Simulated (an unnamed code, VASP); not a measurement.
SnW in VASP and in the unnamed code

```xyz
4
Lattice="1.7142 -5.2399 0.0000 1.7142 5.2399 0.0000 0.0000 0.0000 4.4420" Properties=species:S:1:pos:R:3 pbc="T T T"
Sn    1.7142   -3.6048    3.3315
Sn    1.7142    3.6048    1.1105
W     1.7142   -0.7017    3.3315
W     1.7142    0.7017    1.1105
```

Alike in both runs: functional PBE; k mesh 6 × 6 × 4; occupations gaussian, width 0.1 eV; no spin polarisation.

The unnamed code relaxed the structure, and its values are those at the end. VASP's run is a single point on that final structure, the one shown.

|  | VASP | unnamed code |
| --- | --- | --- |
| version | VASP 6.6.1 | unnamed code |
| potentials or method | VASP PAW PBE potentials, release 64 (Sn_d, W_sv) | scalar-relativistic, plane waves, PAW |
| plane-wave cutoff (eV) | 520 | 420 |
| valence electrons in the cell | 56 | 56 |

```csv
,VASP,unnamed code,unnamed code less VASP
gap on the k mesh at the Fermi level (eV),none,none,-
pressure (GPa),0.0,-0.1,-0.11
rms of the force components (eV/Å),0.003,0.012,+0.0089
```

A gap of «none» marks a metal or a gap that the smearing closes. The functional is the same, so the differences come from potentials, cutoffs and numerics.

Neither program's run includes spin-orbit coupling.
